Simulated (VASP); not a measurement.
Here is a VASP 6.6.1 calculation.

Contents of INCAR:

```
ALGO = Normal
EDIFF = 1E-6
ENCUT = 500
GGA = PE
GGA_COMPAT = F
ISIF = 2
ISMEAR = 1
LASPH = T
LCHARG = F
LREAL = F
LWAVE = F
NBANDS = 13
NELM = 120
PREC = Accurate
SIGMA = 0.1
```

The input KPOINTS:

```
k-points
0
Gamma
  17 17 17
```

The input POSCAR:

```
Mo
1.0
   -1.5806560836      1.5806560836      1.5806560836
    1.5806560836     -1.5806560836      1.5806560836
    1.5806560836      1.5806560836     -1.5806560836
Mo
1
Direct
    0.0000000000      0.0000000000      0.0000000000
```

Potentials or basis: VASP PAW PBE potentials, release 64 (Mo_sv).

Launch:

```sh
$ cat potpaw_PBE.64/Mo_sv/POTCAR > POTCAR
$ mpirun -np 1 vasp_std > vasp.out
```

Estimate the band gap on the k mesh.

zero (bands 7 and 8 overlap by 5.04 eV).

Estimate the pressure.

0.5 GPa.

Cost: the PBE single point behind this took 35 s of wall time on one MPI rank of Intel Xeon 8259CL. The host was shared with other jobs.
